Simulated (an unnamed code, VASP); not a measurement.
**Mg3CdTe4: VASP beside the unnamed code**

File POSCAR:

```
Mg3CdTe4
1.0
    4.2338034223     -5.9902428458      0.0000000000
    4.2338034223      5.9902428458      0.0000000000
    0.0000000000      0.0000000000      4.2369784854
Mg Cd Te
3 1 4
Direct
    0.0000000000      0.0000000000      0.0000000000
    0.5000000000      0.0000000000      0.5000000000
    0.0000000000      0.5000000000      0.5000000000
    0.5000000000      0.5000000000      0.0000000000
    0.7527530845      0.2472469155      0.0000000000
    0.2463019537      0.2463019537      0.5000000000
    0.7536980463      0.7536980463      0.5000000000
    0.2472469155      0.7527530845      0.0000000000
```

INCAR.step1

```
  PREC = Accurate
  ENCUT = 520
  ISMEAR = -1
  SIGMA = 0.02
  LREAL = F
  LASPH = T
  NELM = 80
  NBANDS = 31
  GGA = PE
  ALGO = Normal
  EDIFF = 1E-4
  LWAVE = T
  LCHARG = F
```

File INCAR.step2:

```
  PREC = Accurate
  ENCUT = 520
  EDIFF = 1E-6
  ISMEAR = -1
  SIGMA = 0.02
  LREAL = F
  LASPH = T
  NELM = 80
  ALGO = Normal
  ISIF = 2
  LWAVE = F
  LCHARG = T
  METAGGA = R2SCAN
  LMIXTAU = T
  LELF = T
  LVHAR = T
  NBANDS = 31
  ISTART = 1
```

KPOINTS

```
regular mesh
0
Gamma
  4 4 6
```

Input for the unnamed code:

```yaml
crystal:
  lattice:
    - [4.2338034223, -5.9902428458, 0.0]
    - [4.2338034223, 5.9902428458, 0.0]
    - [0.0, 0.0, 4.2369784854]
  atoms:
    - { symbol: Mg, position: [0.0, 0.0, 0.0] }
    - { symbol: Mg, position: [0.5, 0.0, 0.5] }
    - { symbol: Mg, position: [0.0, 0.5, 0.5] }
    - { symbol: Cd, position: [0.5, 0.5, 0.0] }
    - { symbol: Te, position: [0.7527530845, 0.2472469155, 0.0] }
    - { symbol: Te, position: [0.2463019537, 0.2463019537, 0.5] }
    - { symbol: Te, position: [0.7536980463, 0.7536980463, 0.5] }
    - { symbol: Te, position: [0.2472469155, 0.7527530845, 0.0] }
kpoints:
  mp_grid: { grid: [4, 4, 6] }
  band_path:
    path:
      - [0.0, 0.0, 0.0]
      - [-0.5, 0.5, 0.0]
      - [-0.3748856474, 0.6251143526, 0.0]
      - [0.3748856474, 0.3748856474, 0.0]
      - [0.0, 0.0, 0.5]
      - [0.3748856474, 0.3748856474, 0.5]
      - [-0.3748856474, 0.6251143526, 0.5]
      - [-0.5, 0.5, 0.5]
      - [0.0, 0.5, 0.0]
      - [0.25, 0.25, 0.0]
      - [-0.4374428237, 0.5625571763, 0.5]
    npoints: 1
hamiltonian:
  xc: r2scan
scf:
  occupations: { method: fermi_dirac, width: 0.02 }
  n_extra_bands: 6
output:
  forces: true
  stress: true
  eigenvalues: true
```

Alike in both runs: task single point; functional r2SCAN; k mesh 4 × 4 × 6; occupations fermi-dirac, width 0.02 eV; no spin polarisation.

|  | VASP | unnamed code |
| --- | --- | --- |
| version | VASP 6.6.1 | unnamed code |
| potentials or method | VASP PAW PBE potentials, release 64 (Mg, Cd, Te) | plane waves, PAW |
| plane-wave cutoff (eV) | 520 | 500 |
| valence electrons in the cell | 42 | 114 |

```tsv
	VASP	unnamed code	unnamed code less VASP
pressure (GPa)	0.0	0.0	+0.04
rms of the force components (eV/Å)	0.010	0.000	-0.0095
```

VASP's potentials were made for PBE, not for r2SCAN. Atom by atom the forces differ by 0.010 eV/Å (rms over components). VASP's potentials hold 42 valence electrons a cell and the unnamed code's 114, so a difference there can come from the potentials and not from the codes.

Spin-orbit coupling is off throughout.

Time and hardware:

|  | VASP | unnamed code |
| --- | --- | --- |
| wall time | not given | 33 s |
| run on | 1 core | 4 threads |
| processor | Intel Xeon 6975P-C (Granite Rapids) | Arm Neoverse N1 |
| launch command | `mpirun -np 1 vasp_std > vasp.out` | `dft run input.yaml --threads 4 --pin off --max-ram 5529MiB --backend cpu --events-out ev --progress --plain --runs-dir out` |

Each time is that of a single run on a shared host, so it is rough. A run may also have computed things that aren't shown. The unnamed code was a development build.
